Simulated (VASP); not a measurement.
Set up this calculation in VASP 6.6.1, as the native input.

```
Task                   : relaxation of cell and atoms
Functional             : PBE
Potentials or basis    : VASP PAW PBE potentials, release 64 (Cu)
Cutoff                 : 600 eV
k mesh                 : 20 × 20 × 20
Occupations            : gaussian, width 0.1 eV
Spin                   : no spin polarisation
Dipole correction      : no
Further INCAR settings : ALGO = Normal; EDIFF = 1e-07; IBRION = 2; EDIFFG = -0.002; NSW = 100; ISIF = 3
```

The structure of Cu lies in POSCAR:

```
Cu
1.0
    0.0000000000      1.8135739185      1.8135739185
    1.8135739185      0.0000000000      1.8135739185
    1.8135739185      1.8135739185      0.0000000000
Cu
1
Direct
    0.0000000000      0.0000000000      0.0000000000
```

The input as run:

INCAR

```
PREC = Accurate
ENCUT = 600
EDIFF = 1E-7
ISMEAR = 0
SIGMA = 0.1
LREAL = False
LASPH = True
NELM = 120
ALGO = Normal
ISIF = 3
LWAVE = False
LCHARG = False
GGA = PE
IBRION = 2
NSW = 100
EDIFFG = -0.002
GGA_COMPAT = False
NELMIN = 4
```

KPOINTS

```
Automatic mesh
0
Gamma
  20 20 20
```

Potentials or basis: VASP PAW PBE potentials, release 64 (Cu).

Run with:

```console
$ cat potpaw_PBE.64/Cu/POTCAR > POTCAR
$ mpirun -np 1 vasp_std > vasp.out
```

It gave:

The relaxed volume is 12.01 Å³/atom, the relaxed cell is a = 2.570 Å, b = 2.570 Å, c = 2.570 Å, α = 60.00°, β = 60.00°, γ = 60.00° and the space group after relaxing (to 0.1 Å) is Fm-3m (No. 225). The energy gained by relaxing is 0.2 meV/atom, the ionic steps are 3 and the pressure after relaxing is 0.0 GPa. The band gap on the k mesh is zero (an odd number of electrons rules out a gap without spin polarisation).

Wall time 54 s on 1 thread of AMD EPYC (Zen 3) (shared host), peak memory 0.13 GiB.
